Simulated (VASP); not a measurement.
Write the native input for VASP 6.6.1 that does the following.

```
Task                   : single point
Functional             : revPBE
Dispersion             : D3(BJ)
Potentials or basis    : VASP PAW PBE potentials, release 64 (As)
Cutoff                 : 400 eV
k mesh                 : 12 × 12 × 1
Occupations            : gaussian, width 0.03 eV
Spin                   : no spin polarisation
Dipole correction      : yes
Further INCAR settings : ALGO = Normal; EDIFF = 1e-06; NBANDS = 12; NELMDL = -8
```

The structure of As lies in POSCAR:

```
As
1.0
    3.5650564517      0.0000000000      0.0000000000
   -1.7825282259      3.0874294531      0.0000000000
    0.0000000000      0.0000000000     26.6000000028
As
2
Direct
    0.3333333333      0.6666666667      0.2630698096
    0.6666666667      0.3333333333      0.3158775588
```

One way to write it, as run:

INCAR

```
ALGO = Normal
DIPOL = 0.5 0.5 0.289
EDIFF = 1E-6
ENCUT = 400
GGA = RE
GGA_COMPAT = F
IDIPOL = 3
ISIF = 2
ISMEAR = 0
IVDW = 12
LASPH = T
LCHARG = T
LDIPOL = T
LELF = T
LREAL = F
LVACPOTAV = T
LVHAR = T
LWAVE = F
NBANDS = 12
NELM = 120
NELMDL = -8
PREC = Accurate
SIGMA = 0.03
```

KPOINTS

```
k-points
0
Gamma
  12 12 1
```

Potentials or basis: VASP PAW PBE potentials, release 64 (As).

Launch:

```bash
$ cat potpaw_PBE.64/As/POTCAR > POTCAR
$ mpirun -np 1 vasp_std > vasp.out
```

Results of the run:

| Quantity | Value |
| --- | --- |
| Largest force | 0.079 eV/Å |
| Band gap on the k mesh | 1.56 eV (least direct gap 2.11 eV) |
| Dispersion energy per atom | -0.433 eV |

Caveat: the PAW data sets were made with another functional, which shifts forces and pressure a little.

Run time: 55 s on 1 thread of Intel Xeon 8481C (shared host), peak memory 0.31 GiB.
